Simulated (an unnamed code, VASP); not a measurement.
## Two plane-wave programs on Se

Contents of INCAR:

```
SYSTEM = Se
PREC = Accurate
ENCUT = 520
EDIFF = 1E-6
ISMEAR = 0
SIGMA = 0.15
LREAL = .False.
LASPH = .True.
NELM = 100
ALGO = Normal
ISIF = 2
LWAVE = .False.
LCHARG = .False.
GGA = PS
NBANDS = 9
```

KPOINTS

```
regular mesh
0
Gamma
  20 20 20
  0 0 0
```

Contents of POSCAR:

```
Se
1.0
   -1.6182761842      1.6182761842      1.7034486149
    1.6182761842     -1.6182761842      1.7034486149
    1.6182761842      1.6182761842     -1.7034486149
Se
1
Direct
    0.0000000000      0.0000000000      0.0000000000
```

Input for the unnamed code:

```yaml
crystal:
  lattice:
    - [-1.6182761842, 1.6182761842, 1.7034486149]
    - [1.6182761842, -1.6182761842, 1.7034486149]
    - [1.6182761842, 1.6182761842, -1.7034486149]
  atoms:
    - { symbol: Se, position: [0.0, 0.0, 0.0] }
basis:
  ecutwfc: 420
kpoints:
  mp_grid: { grid: [20, 20, 20] }
hamiltonian:
  xc: pbesol
scf:
  occupations: { method: gaussian, width: 0.15 }
output:
  forces: true
  stress: true
  eigenvalues: true
```

Change from the starting cell: strain -0.050 along x and y, +0.000 along z, atoms carried along.

Alike in both runs: task single point; functional PBEsol; k mesh 20 × 20 × 20; occupations gaussian, width 0.15 eV; no spin polarisation.

```csv
,VASP,unnamed code
version,VASP 6.6.1,unnamed code
potentials or method,"VASP PAW PBE potentials, release 64 (Se)","scalar-relativistic, plane waves, PAW"
plane-wave cutoff (eV),520,420
valence electrons in the cell,6,16
```

The unnamed code gave:

```
gap on the k mesh at the Fermi level (eV)                     : none
pressure (GPa)                                                : 7.9
traceless stress, the component that is largest in VASP (GPa) : -2.69
```

**Question.** What did VASP give for the same quantities?

**Answer.** gap on the k mesh at the Fermi level (eV): none; pressure (GPa): 8.0; traceless stress, the component that is largest in VASP (GPa): -2.68.

VASP's potentials were made for PBE, not for PBEsol. A gap of «none» marks a metal or a gap that the smearing closes. VASP's potentials hold 6 valence electrons a cell and the unnamed code's 16, so a difference there can come from the potentials and not from the codes.

Cost of the runs:

- unnamed code: 7.5 s of wall time on 1 thread (processor not recorded), started by `dft run input.yaml --threads 1 --pin off --max-ram 1228MiB --backend cpu --events-out ev --progress --plain --runs-dir out`.

Each time is that of a single run on a host shared with other jobs, which can slow it. A time includes anything else that the run computed. The unnamed code was a development build. These times show the scale of the cost.
